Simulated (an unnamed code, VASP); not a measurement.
# One calculation of LaAsH, two programs

```
La H As
1.0
     4.28860    0.00000    0.00000
     0.00000    4.28860    0.00000
     0.00000    0.00000    6.98807
La H As
2 2 2
Cartesian
  0.0000 2.1443 1.3277
  2.1443 0.0000 5.6603
  0.0000 0.0000 0.0000
  2.1443 2.1443 0.0000
  0.0000 2.1443 4.7519
  2.1443 0.0000 2.2362
```

Alike in both runs: task single point; functional r2SCAN; k mesh 8 × 8 × 5; no spin polarisation; Hubbard terms La f U = 1.42 eV.

```csv
,VASP,unnamed code
version,VASP 6.6.1,unnamed code
potentials or method,"VASP PAW PBE potentials, release 64 (La, H, As)",PAW plane waves
plane-wave cutoff (eV),520,500
occupations,"fermi-dirac, width 0.1 eV",fermi-dirac
valence electrons in the cell,34,54
```

|  | VASP | unnamed code | unnamed code less VASP |
| --- | --- | --- | --- |
| pressure (GPa) | -4.2 | -4.1 | +0.15 |
| traceless stress, the component that is largest in VASP (GPa) | -1.21 | -1.21 | +0.005 |
| rms of the force components (eV/Å) | 0.193 | 0.192 | -0.0003 |

VASP's potentials were made for PBE, not for r2SCAN. The programs project onto different local orbitals, so the same U acts differently, and such runs can settle in different states. Atom by atom the forces differ by 0.003 eV/Å (rms over components). VASP's potentials hold 34 valence electrons a cell and the unnamed code's 54, so a difference there can come from the potentials and not from the codes. The unnamed code's warnings: filled band counts differ across k points.

Neither program's run includes spin-orbit coupling.
